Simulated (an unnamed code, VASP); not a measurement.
**SrAl3O2 in VASP and in the unnamed code**

```
Sr Al O
1.0
     4.96182    0.00000    0.00000
    -2.48091    4.29706    0.00000
     0.00000    0.00000    4.89285
Sr Al O
1 3 2
Direct
  0.00000 0.00000 0.50000
  0.50000 0.00000 0.50000
  0.00000 0.50000 0.50000
  0.50000 0.50000 0.50000
  0.33333 0.66667 0.00000
  0.66667 0.33333 0.00000
```

Alike in both runs: task relaxation of cell and atoms; functional PBE; k mesh 6 × 6 × 4; occupations gaussian, width 0.1 eV; collinear spin.

|  | VASP | unnamed code |
| --- | --- | --- |
| version | VASP 6.6.1 | unnamed code |
| potentials or method | VASP PAW PBE potentials, release 64 (Sr_sv, Al, O) | scalar-relativistic, plane waves, PAW |
| plane-wave cutoff (eV) | 600 | 420 |
| valence electrons in the cell | 31 | 31 |

|  | VASP | unnamed code | unnamed code less VASP |
| --- | --- | --- | --- |
| gap on the k mesh at the Fermi level, each at its own relaxed structure (eV) | none | none | - |
| net moment per atom (μB) | 0.00 | 0.00 | 0.000 |
| relaxed volume (Å³/atom) | 17.18 | 17.27 | +0.086 |
| relaxed length of the cell vector where the two differ most in proportion (Å) | 6.181 | 6.210 | +0.0292 |

A gap of «none» marks a metal or a gap that the smearing closes. The unnamed code's warnings: seeded moment not kept.

How long it took:

|  | VASP | unnamed code |
| --- | --- | --- |
| wall time | not given | 169 s |
| run on | 1 core | 1 thread |
| processor | virtual AMD Turin | Intel Xeon at 2.7 GHz |
| launch command | `mpirun -np 1 vasp_std > vasp.out` | `dft run input.yaml --threads 1 --pin off --max-ram 2560MiB --backend cpu --events-out ev --progress --plain --runs-dir out` |

Each time is that of a single run on a host shared with other jobs, which can slow it. The unnamed code's time covers its whole relaxation, of 16 steps. The unnamed code was a development build.
